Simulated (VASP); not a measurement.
# SrO in VASP: notebook, part 2 of 2

VASP 6.6.1. The steps go on from the part before.

## (3) Single point, HSE06 (epitaxial xy strain -4.0%)

POSCAR

```
SrO
1.0
    0.0000000000      2.4766966328      2.6402929365
    2.4766966328      0.0000000000      2.6402929365
    2.4766966328      2.4766966328      0.0000000000
Sr O
1 1
Direct
    0.0000000000      0.0000000000      0.0000000000
    0.5000000000      0.5000000000      0.5000000000
```

INCAR.step1

```
SYSTEM = SrO
  PREC = Accurate
  ENCUT = 520
  EDIFF = 1E-5
  ISMEAR = 0
  SIGMA = 0.01
  LREAL = .False.
  LASPH = .True.
  NELM = 60
  ALGO = Normal
  ISIF = 2
  LWAVE = .True.
  GGA = PE
  NBANDS = 15
```

INCAR.step2

```
SYSTEM = SrO
  PREC = Accurate
  ENCUT = 520
  EDIFF = 1E-7
  ISMEAR = 0
  SIGMA = 0.01
  LREAL = .False.
  LASPH = .True.
  NELM = 60
  ALGO = Normal
  ISIF = 2
  LWAVE = .False.
  LCHARG = .True.
  GGA = PE
  LHFCALC = .True.
  HFSCREEN = 0.2079
  PRECFOCK = Normal
  LELF = .True.
  LVHAR = .True.
  ISTART = 1
  NBANDS = 15
```

KPOINTS

```
regular mesh
0
Gamma
  6 6 6
  0 0 0
```

Potentials or basis: VASP PAW PBE potentials, release 64 (Sr_sv, O).

On the command line:

```
$ cat potpaw_PBE.64/Sr_sv/POTCAR potpaw_PBE.64/O/POTCAR > POTCAR
$ cp INCAR.step1 INCAR
$ mpirun -np 1 vasp_std > vasp.out
$ cp INCAR.step2 INCAR
$ mpirun -np 1 vasp_std > vasp.out
```

Run time: 46 min. Hardware: 1 thread of AMD EPYC 9R45 (Zen 5), shared host; peak memory 0.25 GiB.

It converged, with:

```yaml
Free_energy: -14.0974 eV
Pressure: 7.4 GPa
Band_gap_on_the_k_mesh: 4.59 eV (least direct gap 4.61 eV)
```

Stress tensor (GPa, compression positive):
```
10.93  0.00  0.00
 0.00 10.93  0.00
 0.00  0.00  0.46
```

Levels at points of the mesh, in eV from the valence-band top:
| k point | band 4 | band 5 | band 6 | band 7 | band 8 | band 9 | band 10 | band 11 | band 12 | band 13 |
| --- | --- | --- | --- | --- | --- | --- | --- | --- | --- | --- |
| (0.00, 0.00, 0.00) | -14.49 | -14.49 | -0.19 | 0.00 | 0.00 | 5.65 | 7.59 | 8.13 | 8.13 | 10.01 |
| (0.50, 0.00, 0.00) | -14.51 | -13.39 | -2.44 | -1.42 | -1.37 | 8.40 | 10.30 | 10.95 | 11.02 | 13.97 |
| (0.50, 0.50, 0.00) | -14.87 | -14.87 | -0.70 | -0.05 | -0.05 | 4.82 | 9.94 | 12.38 | 12.40 | 13.40 |
| (0.50, 0.00, 0.50) | -15.08 | -14.93 | -0.30 | -0.29 | -0.02 | 4.59 | 9.82 | 12.41 | 12.58 | 12.93 |

Caveat: the cell differs from its parent crystal (epitaxial xy strain -4.0%); the stress differs along the axes, from 0 to 11 GPa; the PAW data sets were made with another functional, which shifts forces and pressure a little.

## (4) Single point, HSE06 (epitaxial xy strain -3.0%)

POSCAR

```
SrO
1.0
    0.0000000000      2.5024955561      2.6241984299
    2.5024955561      0.0000000000      2.6241984299
    2.5024955561      2.5024955561      0.0000000000
Sr O
1 1
Direct
    0.0000000000      0.0000000000      0.0000000000
    0.5000000000      0.5000000000      0.5000000000
```

INCAR.step1

```
  PREC = Accurate
  ENCUT = 520
  EDIFF = 1E-5
  ISMEAR = 0
  SIGMA = 0.01
  LREAL = False
  LASPH = True
  NELM = 60
  ALGO = Normal
  ISIF = 2
  LWAVE = True
  LCHARG = False
  NBANDS = 15
  GGA = PE
```

INCAR.step2

```
  PREC = Accurate
  ENCUT = 520
  EDIFF = 1E-6
  ISMEAR = 0
  SIGMA = 0.01
  LREAL = False
  LASPH = True
  NELM = 60
  ALGO = Normal
  ISIF = 2
  LWAVE = False
  LCHARG = False
  GGA = PE
  LHFCALC = True
  HFSCREEN = 0.2079
  PRECFOCK = Normal
  NBANDS = 15
  ISTART = 1
```

KPOINTS

```
Automatic mesh
0
Gamma
  6 6 6
```

Potentials or basis: VASP PAW PBE potentials, release 64 (Sr_sv, O).

On the command line:

```
$ cat potpaw_PBE.64/Sr_sv/POTCAR potpaw_PBE.64/O/POTCAR > POTCAR
$ cp INCAR.step1 INCAR
$ mpirun -np 1 vasp_std > vasp.out
$ cp INCAR.step2 INCAR
$ mpirun -np 1 vasp_std > vasp.out
```

OUTCAR:

```text
PREC = Accurate
   ENCUT = 520
   EDIFF = 1E-6
   ISMEAR = 0
   LREAL = False
   LASPH = True
   NELM = 60
   ISIF = 2
   GGA = PE
   LHFCALC = True
   HFSCREEN = 0.2079
   PRECFOCK = Normal
   ISTART = 1

 ion  position               nearest neighbor table
   1  0.000  0.000  0.000-   2 2.50   2 2.50   2 2.50   2 2.50   2 2.62   2 2.62
   2  0.500  0.500  0.500-   1 2.50   1 2.50   1 2.50   1 2.50   1 2.62   1 2.62

  LATTYP: Found a body centered tetragonal cell.
 ALAT       =     3.5390631552
 C/A-ratio  =     1.4829904496

[... 620 lines left out ...]
     10      10.5518      0.00000
     11      11.9501      0.00000
     12      13.0914      0.00000
     13      13.7237      0.00000
     14      15.4842      0.00000
     15      17.0551      0.00000

 [... further k-points ...]
[... 5 lines left out ...]
  --------------------------------------------------------------------------------------
  -------------------------------------------------------------------------------------
  Total        1.5784765      1.5784765      0.0780345      0.0000000      0.0000000      0.0000000
  in kB       76.9441141     76.9441141      3.8038551      0.0000000      0.0000000      0.0000000
  external PRESSURE =      52.5640277 kB  Pullay stress =       0.0000000 kB

 VOLUME and BASIS-vectors are now :
 -----------------------------------------------------------------------------
  energy-cutoff  :      520.00
  volume of cell :       32.87
      direct lattice vectors                 reciprocal lattice vectors
     0.000000000  2.502495556  2.624198430    -0.199800555  0.199800555  0.190534372
     2.502495556  0.000000000  2.624198430     0.199800555 -0.199800555  0.190534372
     2.502495556  2.502495556  0.000000000     0.199800555  0.199800555 -0.190534372

 POSITION                                       TOTAL-FORCE (eV/Angst)
 -----------------------------------------------------------------------------------
      0.00000      0.00000      0.00000         0.000000      0.000000     -0.000000
      2.50250      2.50250      2.62420         0.000000      0.000000      0.000000
 -----------------------------------------------------------------------------------
    total drift:                                0.000000     -0.000000      0.000000

  FREE ENERGIE OF THE ION-ELECTRON SYSTEM (eV)
  ---------------------------------------------------
  free  energy   TOTEN  =       -14.1364365260 eV

  energy  without entropy=      -14.1364365260  energy(sigma->0) =      -14.13643653
```

OUTCAR.step1:

```text
PREC = Accurate
   ENCUT = 520
   EDIFF = 1E-5
   ISMEAR = 0
   LREAL = False
[... 655 lines left out ...]
      0.00000      0.00000      0.00000        -0.000000     -0.000000      0.000000
      2.50250      2.50250      2.62420         0.000000      0.000000      0.000000
 -----------------------------------------------------------------------------------
    total drift:                                0.000000      0.000000      0.000000

  FREE ENERGIE OF THE ION-ELECTRON SYSTEM (eV)
  ---------------------------------------------------
  free  energy   TOTEN  =       -11.9795282556 eV

  energy  without entropy=      -11.9795282556  energy(sigma->0) =      -11.97952826
```

It took 37 min on 1 thread of AMD EPYC 9R45 (Zen 5), shared host; peak memory 0.25 GiB.

What came out:

```
Free energy            : -14.1364 eV
Pressure               : 5.3 GPa
Band gap on the k mesh : 4.63 eV (least direct gap 4.68 eV)
```

Caveat: the cell differs from its parent crystal (epitaxial xy strain -3.0%); the stress differs along the axes, from 0 to 8 GPa; the PAW data sets were made with another functional, which shifts forces and pressure a little. A k mesh can miss the band edges.

## (5) Overview

```csv
cell,gap on the mesh (eV),pressure (GPa)
"a = 3.649 Å, angles 60.0°, 2 atoms",4.74,0.2
"a = 3.620, b = 3.620, c = 3.503 Å, angles 61.1, 61.1, 57.9°, 2 atoms",4.59,7.4
"a = 3.626, b = 3.626, c = 3.539 Å, angles 60.8, 60.8, 58.4°, 2 atoms",4.63,5.3
```

Alike in all rows: task single point; level HSE06; potentials or basis VASP PAW PBE potentials, release 64 (Sr_sv, O); no spin polarisation; k mesh 6 × 6 × 6; cutoff (eV) 520; smearing gaussian 0.01 eV.

Caveats: the PAW data sets were made with another functional, which shifts forces and pressure a little; the stress differs along the axes, from 0 to 11 GPa (at least some runs); the stress differs along the axes, from 0 to 8 GPa (at least some runs).

Total energies depend on the potentials used, so only differences within one code and one set of settings carry meaning.
